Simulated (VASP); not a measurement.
**CdF2: single point with PBE**

Crystal: CdF2.

```xyz
3
Lattice="0.0000 2.6940 2.6940 2.6940 0.0000 2.6940 2.6940 2.6940 0.0000" Properties=species:S:1:pos:R:3 pbc="T T T"
Cd    0.0000    0.0000    0.0000
F     4.0410    4.0410    4.0410
F     1.3470    1.3470    1.3470
```

- Program: VASP 6.6.1
- Task: single point
- Functional: PBE
- Potentials or basis: VASP PAW PBE potentials, release 64 (Cd, F)
- Cutoff: 520 eV
- k mesh: 7 × 7 × 7
- Occupations: fermi-dirac, width 0.05 eV
- Spin: no spin polarisation

* Pressure: 6.2 GPa
* Band gap on the k mesh: 3.13 eV (least direct gap 3.57 eV)

Levels at points of the mesh, in eV from the valence-band top:
```tsv
k point	band 10	band 11	band 12	band 13	band 14	band 15	band 16	band 17
(0.00, 0.00, 0.00)	-0.91	-0.44	-0.44	-0.44	3.13	12.76	12.76	12.76
```

Wall time 17 s on 1 thread of Intel(R) Xeon(R) Platinum 8259CL CPU @ 2.50GHz (Skylake/Cascade Lake), on a shared host, peak memory 0.16 GiB.

Caveat: the cell stands under pressure; an odd mesh through Γ misses points on the zone boundary, where band edges can lie.
